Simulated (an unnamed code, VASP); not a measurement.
## One calculation of Sc, two programs

```
Sc
1.0
     3.32807    0.00000    0.00000
    -1.66404    2.88219    0.00000
     0.00000    0.00000    5.21215
Sc
2
Direct
  0.33333 0.66667 0.25000
  0.66667 0.33333 0.75000
```

Alike in both runs: task single point; functional r2SCAN; k mesh 11 × 11 × 6; occupations gaussian, width 0.1 eV; no spin polarisation.

|  | VASP | unnamed code |
| --- | --- | --- |
| version | VASP 6.6.1 | unnamed code |
| potentials or method | VASP PAW PBE potentials, release 64 (Sc_sv) | plane waves (500 eV) with PAW, scalar-relativistic |
| plane-wave cutoff (eV) | 520 | 500 |
| valence electrons in the cell | 22 | 22 |

```csv
,VASP,unnamed code,unnamed code less VASP
pressure (GPa),0.0,-0.2,-0.19
"traceless stress, the component that is largest in VASP (GPa)",-0.19,-0.20,-0.005
```

VASP's potentials were made for PBE, not for r2SCAN.

How long it took:

|  | VASP | unnamed code |
| --- | --- | --- |
| wall time | not given | 2.8 s |
| run on | 1 core | 2 threads |
| processor | Intel Xeon 6975P-C (Granite Rapids) | Arm Neoverse V2 |
| launch command | `mpirun -np 1 vasp_std > vasp.out` | `dft run input.yaml --threads 2 --pin off --max-ram 5120MiB --backend cpu --events-out ev --progress --plain --runs-dir out` |

Each run was timed once on a host shared with other jobs, which can slow it. A time includes anything else that the run computed. The unnamed code was a development build.
